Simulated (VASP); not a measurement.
# Ge in VASP: notebook

Ge is run at these levels: LDA; tasks: single point.

All numbers are computed with VASP 6.6.1; they aren't measurements. Logs are shortened: lines on timing, memory, paths and dates and some standing lists are left out, and cuts for length are marked.

## 1. The cell of the first run

The cell holds a sheet with vacuum, 2 atoms: a = 4.030 Å, b = 4.030 Å, c = 14.680 Å, α = 90.00°, β = 90.00°, γ = 120.00°.

## 2. Single point, LDA

Input file INCAR:

```
SYSTEM = Ge
ALGO     = Normal         ! electronic algorithm
DIPOL    = 0.5 0.5 0.500
EDIFF    = 1E-6           ! SCF threshold, eV
ENCUT    = 410            ! plane-wave cutoff, eV
GGA      = CA             ! functional
GGA_COMPAT= .FALSE.      
IDIPOL   = 3            
ISIF     = 2              ! what is computed and relaxed
ISMEAR   = 0              ! smearing method
LASPH    = .TRUE.         ! aspherical terms in the spheres
LCHARG   = .FALSE.        ! write CHGCAR
LDIPOL   = .TRUE.       
LREAL    = .FALSE.        ! projectors in reciprocal space
LWAVE    = .FALSE.        ! write WAVECAR
NBANDS   = 21             ! bands
NELM     = 120            ! most SCF steps
NELMDL   = -8           
PREC     = Accurate       ! precision mode
SIGMA    = 0.03           ! smearing width, eV
```

Input file KPOINTS:

```
k-points
0
G
  12 12 1
  0 0 0
```

Input file POSCAR:

```
Ge
1.0
    4.0300000000      0.0000000000      0.0000000000
   -2.0150000000      3.4900823773      0.0000000000
    0.0000000000      0.0000000000     14.6800000000
Ge
2
Direct
    0.3333330000      0.6666670000      0.4768392371
    0.6666670000      0.3333330000      0.5231607629
```

Potentials or basis: VASP PAW LDA potentials, release 64 (Ge_d).

Launch:

```
$ cat potpaw_LDA.64/Ge_d/POTCAR > POTCAR
$ mpirun -np 1 vasp_std > vasp.out
```

OUTCAR:

```text
SYSTEM = Ge
   EDIFF = 1E-6
   ENCUT = 410
   GGA = CA
   ISIF = 2
   ISMEAR = 0
   LASPH = .TRUE.
   LREAL = .FALSE.
   NELM = 120
   NELMDL = -8
   PREC = Accurate

 ion  position               nearest neighbor table
   1  0.333  0.667  0.477-   2 2.42   2 2.42   2 2.42
   2  0.667  0.333  0.523-   1 2.42   1 2.42   1 2.42

  LATTYP: Found a hexagonal cell.
 ALAT       =     4.0300000000
 C/A-ratio  =     3.6426799007

  Lattice vectors:

 A1 = (   4.0300000000,   0.0000000000,   0.0000000000)
 A2 = (  -2.0150000000,   3.4900823773,   0.0000000000)
 A3 = (   0.0000000000,   0.0000000000,  14.6800000000)

Analysis of symmetry for initial positions (statically):
=====================================================================
 Subroutine PRICEL returns:
 Original cell was already a primitive cell.

 Routine SETGRP: Setting up the symmetry group for a
 hexagonal supercell.

 Subroutine GETGRP returns: Found 12 space group operations
 (whereof 12 operations were pure point group operations)
 out of a pool of 24 trial point group operations.

The static configuration has the point symmetry D_3d.

Analysis of symmetry for dynamics (positions and initial velocities):
=====================================================================
 Subroutine PRICEL returns:
 Original cell was already a primitive cell.

 Routine SETGRP: Setting up the symmetry group for a
 hexagonal supercell.

 Subroutine GETGRP returns: Found 12 space group operations
 (whereof 12 operations were pure point group operations)
 out of a pool of 24 trial point group operations.

The dynamic configuration has the point symmetry D_3d.

 Subroutine INISYM returns: Found 12 space group operations
 (whereof 12 operations are pure point group operations),
 and found     1 'primitive' translations

----------------------------------------------------------------------------------------

                                     Primitive cell

  volume of cell :     206.4747

  direct lattice vectors                    reciprocal lattice vectors
     4.030000000  0.000000000  0.000000000     0.248138958  0.143263094  0.000000000
    -2.015000000  3.490082377  0.000000000     0.000000000  0.286526188  0.000000000
     0.000000000  0.000000000 14.680000000     0.000000000  0.000000000  0.068119891

  length of vectors
     4.030000000  4.030000000 14.680000000     0.286526188  0.286526188  0.068119891

  position of ions in fractional coordinates (direct lattice)
     0.333333000  0.666667000  0.476839237
     0.666667000  0.333333000  0.523160763

  ion indices of the primitive-cell ions
   primitive index   ion index
                 1           1
                 2           2

----------------------------------------------------------------------------------------

 KPOINTS: k-points

Automatic generation of k-mesh.
 Grid dimensions read from file:
 generate k-points for:   12   12    1

 Generating k-lattice:

  Cartesian coordinates                     Fractional coordinates (reciprocal lattice)
     0.020678246  0.011938591  0.000000000     0.083333333 -0.000000000  0.000000000
     0.000000000  0.023877182  0.000000000     0.000000000  0.083333333  0.000000000
     0.000000000  0.000000000  0.068119891     0.000000000  0.000000000  1.000000000

  Length of vectors
     0.023877182  0.023877182  0.068119891

  Shift w.r.t. Gamma in fractional coordinates (k-lattice)
     0.000000000  0.000000000  0.000000000

 Subroutine IBZKPT returns following result:
 ===========================================

 Found     19 irreducible k-points:

 Following reciprocal coordinates:
            Coordinates               Weight
  0.000000  0.000000  0.000000      1.000000
  0.083333  0.000000  0.000000      6.000000
  0.166667  0.000000  0.000000      6.000000
  0.250000  0.000000  0.000000      6.000000
  0.333333 -0.000000  0.000000      6.000000
  0.416667  0.000000  0.000000      6.000000
[... 11 lines left out ...]
  0.333333  0.250000  0.000000     12.000000
  0.333333  0.333333  0.000000      2.000000
   k-points           NKPTS =     19   k-points in BZ     NKDIM =     19   number of bands    NBANDS=     21
   number of dos      NEDOS =    301   number of ions     NIONS =      2
   total plane-waves  NPLWV =  76832
   dimension x,y,z NGX =    28 NGY =   28 NGZ =   98
   dimension x,y,z NGXF=    56 NGYF=   56 NGZF=  196
   ions per type =               2
   NGX,Y,Z   is equivalent  to a cutoff of  11.55, 11.55, 11.10 a.u.
   NGXF,Y,Z  is equivalent  to a cutoff of  23.10, 23.10, 22.20 a.u.
 SYSTEM =  Ge
   PREC   = accura    normal or accurate (medium, high low for compatibility)
   ISTART =      0    job   : 0-new  1-cont  2-samecut
   ICHARG =      2    charge: 1-file 2-atom 10-const
   ISPIN  =      1    spin polarized calculation?
   LNONCOLLINEAR =      F non collinear calculations
   LSORBIT =      F    spin-orbit coupling
   LASPH  =      T    aspherical Exc in radial PAW
   ENCUT  =  410.0 eV  30.13 Ry    5.49 a.u.   6.65  6.65 24.24*2*pi/ulx,y,z
   NELM   =    120;   NELMIN=  2; NELMDL= -8     # of ELM steps
   EDIFF  = 0.1E-05   stopping-criterion for ELM
   LREAL  =      F    real-space projection
   EDIFFG = 0.1E-04   stopping-criterion for IOM
   NSW    =      0    number of steps for IOM
   IBRION =     -1    ionic relax: 0-MD 1-quasi-New 2-CG
   NFREE  =      0    steps in history (QN), initial steepest desc. (CG)
   ISIF   =      2    stress and relaxation
   ISYM   =      2    0-nonsym 1-usesym 2-fastsym
   POTIM  = 0.5000    time-step for ionic-motion
   TEBEG  =    0.0;   TEEND  =   0.0 temperature during run
   PSTRESS=    0.0 pullay stress
   NELECT =      28.0000    total number of electrons
   NUPDOWN=      -1.0000    fix difference up-down
   EMIN   =  10.00;   EMAX   =-10.00  energy-range for DOS
   EFERMI =   0.00;   METHOD = LEGACY
   ISMEAR =     0;   SIGMA  =   0.03  broadening in eV -4-tet -1-fermi 0-gaus
   EFERMI_NEDOS =   21; number of points for ismear=-14 and -15
   IALGO  =     38    algorithm
   IMIX   =      4    mixing-type and parameters
     AMIX     =   0.40;   BMIX     =  1.00
     AMIX_MAG =   1.60;   BMIX_MAG =  1.00
  volume/ion in A,a.u.               =     103.24       696.68
  Fermi-wavevector in a.u.,A,eV,Ry     =   0.841082  1.589415  9.625030  0.707420
  Thomas-Fermi vector in A             =   1.955569
   LORBIT       =      0    0 simple, 1 ext, 2 COOP (PROOUT), +10 PAW based schemes
   GGA     = CA    functional components
   LHFCALC =     F    Hartree Fock is set to
   AEXX    =    0.0000 exact exchange contribution
   IVDW    =     0    specifies the selected vdW correction
   LEPSILON=     F    determine dielectric tensor
   LRPA    =     F    only Hartree local field effects (RPA)
 non-spin polarized calculation
 Gauss-broadening in eV      SIGMA  =   0.03
  energy-cutoff  :      410.00
  volume of cell :      206.47
 maximum number of plane-waves:      3925
 NGX is ok and might be reduce to    28

 number of electron      27.9999972 magnetization

 dipolmoment           0.000000      0.000000     -0.000000 electrons x Angstroem

 Free energy of the ion-electron system (eV)
  ---------------------------------------------------
  ext. energy  EPLUGINS =         0.00000000
  ---------------------------------------------------
  free energy    TOTEN  =        -9.12496545 eV

  energy without entropy =       -9.12449529  energy(sigma->0) =       -9.12473037

 E-fermi :  -2.7163     XC(G=0):  -3.2089

 val. band max:       -2.7163631489   @ k =   0.3333   0.3333   0.0000
 cond. band min:      -2.7163329096   @ k =   0.3333   0.3333   0.0000
 fundamental gap:      0.0000302393
 Fermi energy:        -2.7163480293

 k-point     1 :       0.0000    0.0000    0.0000
  band No.  band energies     occupation
      1     -27.3482      2.00000
      2     -27.3482      2.00000
      3     -27.2974      2.00000
      4     -27.2974      2.00000
      5     -27.2941      2.00000
      6     -27.2240      2.00000
[... 13 lines left out ...]
     20       2.0536      0.00000
     21       3.4655      0.00000

 k-point     2 :       0.0833    0.0000    0.0000
  band No.  band energies     occupation
      1     -27.3521      2.00000
      2     -27.3511      2.00000
      3     -27.3052      2.00000
      4     -27.2932      2.00000
      5     -27.2837      2.00000
      6     -27.2198      2.00000
[... 13 lines left out ...]
     20       2.1123      0.00000
     21       3.4181      0.00000

 k-point     3 :       0.1667    0.0000    0.0000
  band No.  band energies     occupation
      1     -27.3596      2.00000
      2     -27.3573      2.00000
      3     -27.3140      2.00000
      4     -27.2841      2.00000
      5     -27.2711      2.00000
      6     -27.2082      2.00000
[... 13 lines left out ...]
     20       2.3102      0.00000
     21       3.2817      0.00000

 k-point     4 :       0.2500    0.0000    0.0000
  band No.  band energies     occupation
      1     -27.3653      2.00000
      2     -27.3631      2.00000
      3     -27.3236      2.00000
      4     -27.2746      2.00000
      5     -27.2621      2.00000
      6     -27.1917      2.00000
[... 13 lines left out ...]
     20       3.0980      0.00000
     21       3.5106      0.00000

 k-point     5 :       0.3333   -0.0000    0.0000
  band No.  band energies     occupation
      1     -27.3670      2.00000
      2     -27.3670      2.00000
      3     -27.3337      2.00000
      4     -27.2675      2.00000
      5     -27.2582      2.00000
      6     -27.1780      2.00000
[... 13 lines left out ...]
     20       3.8444      0.00000
     21       4.5803      0.00000
[... 262 lines left out ...]
     20       5.1685      0.00000
     21       5.2218      0.00000

 k-point    17 :       0.2500    0.2500    0.0000
  band No.  band energies     occupation
      1     -27.3865      2.00000
      2     -27.3583      2.00000
      3     -27.3441      2.00000
      4     -27.2632      2.00000
      5     -27.2157      2.00000
      6     -27.1939      2.00000
[... 13 lines left out ...]
     20       4.3213      0.00000
     21       4.6335      0.00000

 k-point    18 :       0.3333    0.2500    0.0000
  band No.  band energies     occupation
      1     -27.3911      2.00000
      2     -27.3550      2.00000
      3     -27.3492      2.00000
      4     -27.2575      2.00000
      5     -27.2110      2.00000
      6     -27.1907      2.00000
[... 13 lines left out ...]
     20       4.4280      0.00000
     21       5.1403      0.00000

 k-point    19 :       0.3333    0.3333    0.0000
  band No.  band energies     occupation
      1     -27.3939      2.00000
      2     -27.3522      2.00000
      3     -27.3522      2.00000
      4     -27.2550      2.00000
      5     -27.1939      2.00000
      6     -27.1939      2.00000
[... 13 lines left out ...]
     20       4.1894      0.00000
     21       4.2964      0.00000

------------------------ aborting loop because EDIFF is reached ----------------------------------------

 vacuum level on the upper side and lower side of the slab       (xc-potential included)        -0.123        -0.123

  FORCE on cell =-STRESS in cart. coord.  units (eV):
  Direction    XX          YY          ZZ          XY          YZ          ZX
  --------------------------------------------------------------------------------------
  -------------------------------------------------------------------------------------
  Total       -1.3877739     -1.3877739     -0.2844729      0.0000000      0.0000000     -0.0000000
  in kB      -10.7686809    -10.7686809     -2.2074186      0.0000000      0.0000000     -0.0000000
  external PRESSURE =      -7.9149268 kB  Pullay stress =       0.0000000 kB

 VOLUME and BASIS-vectors are now :
 -----------------------------------------------------------------------------
  energy-cutoff  :      410.00
  volume of cell :      206.47
      direct lattice vectors                 reciprocal lattice vectors
     4.030000000  0.000000000  0.000000000     0.248138958  0.143263094  0.000000000
    -2.015000000  3.490082377  0.000000000     0.000000000  0.286526188  0.000000000
     0.000000000  0.000000000 14.680000000     0.000000000  0.000000000  0.068119891

 POSITION                                       TOTAL-FORCE (eV/Angst)
 -----------------------------------------------------------------------------------
     -0.00000      2.32672      7.00000        -0.000000      0.000000      0.252657
      2.01500      1.16336      7.68000         0.000000     -0.000000     -0.252657
 -----------------------------------------------------------------------------------
    total drift:                                0.000000      0.000000      0.000000

  FREE ENERGIE OF THE ION-ELECTRON SYSTEM (eV)
  ---------------------------------------------------
  free  energy   TOTEN  =        -9.1249654525 eV

  energy  without entropy=       -9.1244952946  energy(sigma->0) =       -9.12473037

 vacuum level on the upper side and lower side of the slab         1.927         1.927
```

Wall time 85 s (1 thread of Intel Xeon (Emerald Rapids), shared host); peak memory 0.22 GiB.

Results:

* Free energy: -9.1250 eV
* Largest force: 0.253 eV/Å
* Band gap on the k mesh: zero (filled and empty bands touch)

Forces on the atoms (eV/Å):
```
Ge   0.000  0.000  0.253
Ge   0.000  0.000 -0.253
```

Levels at points of the mesh, in eV from the Fermi level:
```
           k point  band 10  band 11  band 12  band 13  band 14  band 15  band 16  band 17  band 18  band 19
(0.00, 0.00, 0.00)   -24.36   -11.33    -3.55    -0.46    -0.46     0.41     2.32     3.87     3.87     4.68
(0.50, 0.00, 0.00)   -24.31    -9.29    -7.45    -2.00    -1.17     0.68     1.57     5.46     6.40     6.95
```

## 3. Single point, LDA

This run uses another cell than the first one.

Input file INCAR:

```
SYSTEM = Ge
PREC = Accurate
ENCUT = 410
EDIFF = 1E-6
ISMEAR = 0
SIGMA = 0.03
LREAL = .False.
LASPH = .True.
NELM = 120
ALGO = Normal
ISIF = 2
LWAVE = .False.
LCHARG = .False.
LDIPOL = .True.
IDIPOL = 3
DIPOL = 0.5 0.5 0.292
GGA = CA
NBANDS = 21
GGA_COMPAT = .False.
NELMDL = -8
```

Input file KPOINTS:

```
regular mesh
0
Gamma
  12 12 1
  0 0 0
```

Input file POSCAR:

```
Ge
1.0
    3.9515198577      0.0000000000      0.0000000000
   -1.9757599289      3.4221165804      0.0000000000
    0.0000000000      0.0000000000     25.1599999975
Ge
2
Direct
    0.3333333333      0.6666666667      0.2790766268
    0.6666666667      0.3333333333      0.3043891921
```

Potentials or basis: VASP PAW LDA potentials, release 64 (Ge_d).

Launch:

```
$ cat potpaw_LDA.64/Ge_d/POTCAR > POTCAR
$ mpirun -np 1 vasp_std > vasp.out
```

OUTCAR:

```text
SYSTEM = Ge
   PREC = Accurate
   ENCUT = 410
   EDIFF = 1E-6
   ISMEAR = 0
   LREAL = .False.
   LASPH = .True.
   NELM = 120
   ISIF = 2
   GGA = CA
   NELMDL = -8

 ion  position               nearest neighbor table
   1  0.333  0.667  0.279-   2 2.37   2 2.37   2 2.37
   2  0.667  0.333  0.304-   1 2.37   1 2.37   1 2.37

  LATTYP: Found a hexagonal cell.
 ALAT       =     3.9515198577
 C/A-ratio  =     6.3671703303

  Lattice vectors:

 A1 = (   3.9515198577,   0.0000000000,   0.0000000000)
 A2 = (  -1.9757599289,   3.4221165804,   0.0000000000)
 A3 = (   0.0000000000,   0.0000000000,  25.1599999975)

Analysis of symmetry for initial positions (statically):
=====================================================================
 Subroutine PRICEL returns:
 Original cell was already a primitive cell.

 Routine SETGRP: Setting up the symmetry group for a
 hexagonal supercell.

 Subroutine GETGRP returns: Found 12 space group operations
 (whereof  6 operations were pure point group operations)
 out of a pool of 24 trial point group operations.
[... 161 lines left out ...]

  energy without entropy =       -9.15460703  energy(sigma->0) =       -9.15484211

 E-fermi :  -3.4840     XC(G=0):  -1.9083

 val. band max:       -3.4840056167   @ k =   0.3333   0.3333   0.0000
 cond. band min:      -3.4840035353   @ k =   0.3333   0.3333   0.0000
 fundamental gap:      0.0000020814
 Fermi energy:        -3.4840045761

 k-point     1 :       0.0000    0.0000    0.0000
  band No.  band energies     occupation
      1     -28.1850      2.00000
      2     -28.1850      2.00000
      3     -28.1260      2.00000
      4     -28.1260      2.00000
      5     -28.1184      2.00000
      6     -28.0214      2.00000
[... 445 lines left out ...]
     20       3.5080      0.00000
     21       3.6380      0.00000

------------------------ aborting loop because EDIFF is reached ----------------------------------------

 vacuum level on the upper side and lower side of the slab       (xc-potential included)        -0.007        -0.007

  FORCE on cell =-STRESS in cart. coord.  units (eV):
  Direction    XX          YY          ZZ          XY          YZ          ZX
  --------------------------------------------------------------------------------------
  -------------------------------------------------------------------------------------
  Total       -0.0581281     -0.0581281     -0.1100613      0.0000000     -0.0000000      0.0000000
  in kB       -0.2737329     -0.2737329     -0.5182934      0.0000000     -0.0000000      0.0000000
  external PRESSURE =      -0.3552531 kB  Pullay stress =       0.0000000 kB

 VOLUME and BASIS-vectors are now :
 -----------------------------------------------------------------------------
  energy-cutoff  :      410.00
  volume of cell :      340.23
      direct lattice vectors                 reciprocal lattice vectors
     3.951519858  0.000000000  0.000000000     0.253067183  0.146108406  0.000000000
    -1.975759929  3.422116580  0.000000000     0.000000000  0.292216813  0.000000000
     0.000000000  0.000000000 25.159999998     0.000000000  0.000000000  0.039745628

 POSITION                                       TOTAL-FORCE (eV/Angst)
 -----------------------------------------------------------------------------------
     -0.00000      2.28141      7.02157         0.000000      0.000000     -0.003321
      1.97576      1.14071      7.65843        -0.000000     -0.000000      0.003321
 -----------------------------------------------------------------------------------
    total drift:                                0.000000     -0.000000      0.000013

  FREE ENERGIE OF THE ION-ELECTRON SYSTEM (eV)
  ---------------------------------------------------
  free  energy   TOTEN  =        -9.1550771867 eV

  energy  without entropy=       -9.1546070287  energy(sigma->0) =       -9.15484211

 vacuum level on the upper side and lower side of the slab         1.210         1.210
```

Run time: 2.9 min. Hardware: 1 thread of Intel Xeon 8481C, shared host; peak memory 0.3 GiB.

Results:

* Free energy: -9.1551 eV
* Largest force: 0.003 eV/Å
* Band gap on the k mesh: zero (filled and empty bands touch)

Forces in eV/Å, atoms in the order of the input:
```
Ge   0.000  0.000 -0.003
Ge   0.000  0.000  0.003
```

Levels at points of the mesh, in eV from the Fermi level:
```csv
k point,band 11,band 12,band 13,band 14,band 15,band 16,band 17,band 18
"(0.00, 0.00, 0.00)",-11.69,-3.55,-0.51,-0.51,0.67,2.36,3.96,3.96
"(0.50, 0.00, 0.00)",-9.52,-7.64,-2.16,-1.19,0.69,1.57,5.57,6.46
```
